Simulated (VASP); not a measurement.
As:

```
As
1.0
     1.89022    1.09132    3.36931
    -1.89022    1.09132    3.36931
     0.00000   -2.18264    3.36931
As
2
Direct
  0.23022 0.23022 0.23022
  0.76978 0.76978 0.76978
```

Base run:

| Quantity | Value |
| --- | --- |
| Program | VASP 6.6.1 |
| Functional | PBE |
| Potentials or basis | VASP PAW PBE potentials, release 64 (As) |
| Cutoff | 500 eV |
| k mesh | 10 × 10 × 10 |
| Occupations | fermi-dirac, width 0.05 eV |
| Spin | no spin polarisation |

Its results: band gap on the k mesh zero (bands 5 and 6 overlap by 0.29 eV); pressure 3.9 GPa; largest force 0.064 eV/Å.

**Question.** The run is repeated on the same cell with these changes: functional from PBE to LDA; potentials or basis from VASP PAW PBE potentials, release 64 (As) to VASP PAW LDA potentials, release 64 (As). What comes out?

**Answer.** Band gap on the k mesh zero (bands 5 and 6 overlap by 0.24 eV); pressure -1.3 GPa; largest force 0.054 eV/Å.

Caveats: the cell stands under pressure (at least some runs).

Wall-clock times with 2 atoms in the input: LDA single point, 34 s on one MPI rank of Intel Xeon (Emerald Rapids); PBE single point, 53 s on one MPI rank of Intel Xeon 8481C. Launch command: `mpirun -np 1 vasp_std > vasp.out`. Each time covers all that its run computed. The hosts were shared, so the times are rough.
